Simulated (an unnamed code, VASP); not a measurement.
**Two plane-wave programs on GaAs**

```
Ga As
1.0
     0.00000    2.81057    2.81057
     2.81057    0.00000    2.81057
     2.81057    2.81057    0.00000
Ga As
1 1
Direct
  0.00000 0.00000 0.00000
  0.75000 0.75000 0.75000
```

Alike in both runs: task single point; functional PBEsol; k mesh 12 × 12 × 12; no spin polarisation.

|  | VASP | unnamed code |
| --- | --- | --- |
| version | VASP 6.6.1 | unnamed code |
| potentials or method | VASP PAW PBE potentials, release 64 (Ga_d, As) | scalar-relativistic, plane waves, PAW |
| plane-wave cutoff (eV) | 520 | 420 |
| occupations | gaussian, width 0.01 eV | fixed |
| valence electrons in the cell | 18 | 28 |

|  | VASP | unnamed code | unnamed code less VASP |
| --- | --- | --- | --- |
| gap on the k mesh at the Fermi level (eV) | 0.59 | 0.57 | -0.015 |
| least direct gap on the mesh (eV) | 0.59 | 0.57 | -0.015 |
| pressure (GPa) | 1.6 | 1.5 | -0.17 |

VASP's potentials were made for PBE, not for PBEsol. VASP's potentials hold 18 valence electrons a cell and the unnamed code's 28, so a difference there can come from the potentials and not from the codes.

How long it took:

|  | VASP | unnamed code |
| --- | --- | --- |
| wall time | not given | 5.8 s |
| run on | 1 core | 1 thread |
| processor | Intel Xeon Platinum 8259CL (Skylake/Cascade Lake) | Arm Neoverse V1 |
| launch command | `mpirun -np 1 vasp_std > vasp.out` | `dft run input.yaml --threads 1 --pin off --max-ram 3072MiB --backend cpu --events-out ev --progress --plain --runs-dir out` |

Each time is that of a single run on a host shared with other jobs, which can slow it. A time includes anything else that the run computed. The unnamed code was a development build.
